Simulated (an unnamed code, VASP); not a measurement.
PtSe2: VASP beside the unnamed code

```
CELL_PARAMETERS angstrom
3.70823 0.00000 0.00000
-1.85411 3.21142 0.00000
0.00000 0.00000 5.84861
ATOMIC_POSITIONS crystal
Pt 0.00000 0.00000 0.00000
Se 0.66667 0.33333 0.77966
Se 0.33333 0.66667 0.22034
```

Alike in both runs: task relaxation of cell and atoms; functional PBEsol; dispersion D3(BJ); k mesh 9 × 9 × 6; occupations gaussian, width 0.02 eV; no spin polarisation.

|  | VASP | unnamed code |
| --- | --- | --- |
| version | VASP 6.6.1 | unnamed code |
| potentials or method | VASP PAW PBE potentials, release 64 (Pt, Se), cutoff 600 eV | scalar-relativistic, plane waves, PAW |
| valence electrons in the cell | 22 | 50 |

The unnamed code gave:

| Item | Value |
| --- | --- |
| gap on the k mesh at the Fermi level, each at its own relaxed structure (eV) | none |
| relaxed volume (Å³/atom) | 18.72 |
| relaxed cell length with the largest relative difference (Å) | 3.738 |

Q: What did VASP give for the same quantities?

A: gap on the k mesh at the Fermi level, each at its own relaxed structure (eV): none; relaxed volume (Å³/atom): 18.73; relaxed cell length with the largest relative difference (Å): 3.739.

VASP's potentials were made for PBE, not for PBEsol. A gap of «none» marks a metal or a gap that the smearing closes. VASP's potentials hold 22 valence electrons a cell and the unnamed code's 50, so a difference there can come from the potentials and not from the codes.

Spin-orbit coupling is off throughout. Noted on VASP's run: the volume moved by over 15 %.

Time and hardware:

- unnamed code: 22 s of wall time on 4 threads of an Arm Neoverse V2, started by `dft run input.yaml --threads 4 --pin off --max-ram 6144MiB --backend cpu --events-out ev --progress --plain --runs-dir out`.

Each run was timed once on a shared host, so it is rough. The unnamed code's time covers its whole relaxation, of 11 steps. The unnamed code was a development build. These times show the scale of the cost.
